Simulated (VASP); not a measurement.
# Ni: single point with LDA

Crystal: Ni.

```
Ni
1.0
     2.38356    0.00000    0.00000
    -1.19178    2.06422    0.00000
     0.00000    0.00000    3.91946
Ni
2
Direct
  0.33333 0.66667 0.25000
  0.66667 0.33333 0.75000
```

This isn't the form of Ni at room conditions, which is fcc.

```
Program                : VASP 6.6.1
Task                   : single point
Functional             : LDA
Potentials or basis    : VASP PAW LDA potentials, release 64 (Ni)
Cutoff                 : 520 eV
k mesh                 : 17 × 17 × 9
Occupations            : fermi-dirac, width 0.1 eV
Spin                   : no spin polarisation
Dipole correction      : no
Further INCAR settings : ALGO = Normal; EDIFF = 1e-06; NBANDS = 17
```

| Quantity | Value |
| --- | --- |
| Pressure | 11.1 GPa |
| Band gap on the k mesh | zero (bands 10 and 11 overlap by 0.57 eV) |

Levels at points of the mesh, in eV from the Fermi level:
```
           k point  band 6  band 7  band 8  band 9  band 10  band 11  band 12  band 13  band 14  band 15
(0.00, 0.00, 0.00)   -1.85   -1.85   -1.34   -1.34    -0.44    -0.19    -0.19     6.83    23.86    26.81
```

It took 69 s on 1 thread of Intel Xeon 8259CL, with other jobs on the host, peak memory 0.15 GiB.

Caveat: the cell stands under pressure; the run has no spin polarisation. Spin polarisation is off, so any magnetic state and its effect on volume and gap are missing.
